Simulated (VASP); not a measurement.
**Br: electric field gradients with PBE**

The system is Br.

```
CELL_PARAMETERS angstrom
-1.89554 1.89554 1.89554
1.89554 -1.89554 1.89554
1.89554 1.89554 -1.89554
ATOMIC_POSITIONS crystal
Br 0.00000 0.00000 0.00000
```

```
Program                : VASP 6.6.1
Task                   : electric field gradients
Functional             : PBE
Potentials or basis    : VASP PAW PBE potentials, release 64 (Br)
Cutoff                 : 400 eV
k mesh                 : 20 × 20 × 20
Occupations            : fermi-dirac, width 0.05 eV
Spin                   : no spin polarisation
Dipole correction      : no
Further INCAR settings : ALGO = Normal; EDIFF = 1e-08; NBANDS = 10
```

| Property | Result |
| --- | --- |
| Pressure | -0.6 GPa |
| Band gap on the k mesh | zero (an odd number of electrons rules out a gap without spin polarisation) |
| Largest electric field gradient by atom | under 0.05 V/Å² on every atom |

Levels at points of the mesh, in eV from the Fermi level:
```csv
k point,band 1,band 2,band 3,band 4,band 5,band 6,band 7,band 8,band 9
"(0.00, 0.00, 0.00)",-15.19,0.69,0.69,0.69,7.69,12.67,12.67,12.67,15.27
"(0.50, 0.00, 0.00)",-13.85,-4.32,-0.75,0.44,7.60,9.71,15.84,16.39,17.09
"(0.50, 0.50, 0.50)",-13.02,-2.46,-2.46,-2.46,6.56,6.56,19.62,19.62,19.62
```

Wall time 26 s on 1 thread of Intel Xeon 8481C, with other jobs on the host, peak memory 0.16 GiB.

Caveat: an odd number of electrons without spin polarisation forces a metal; a magnetic or distorted state may lie lower.
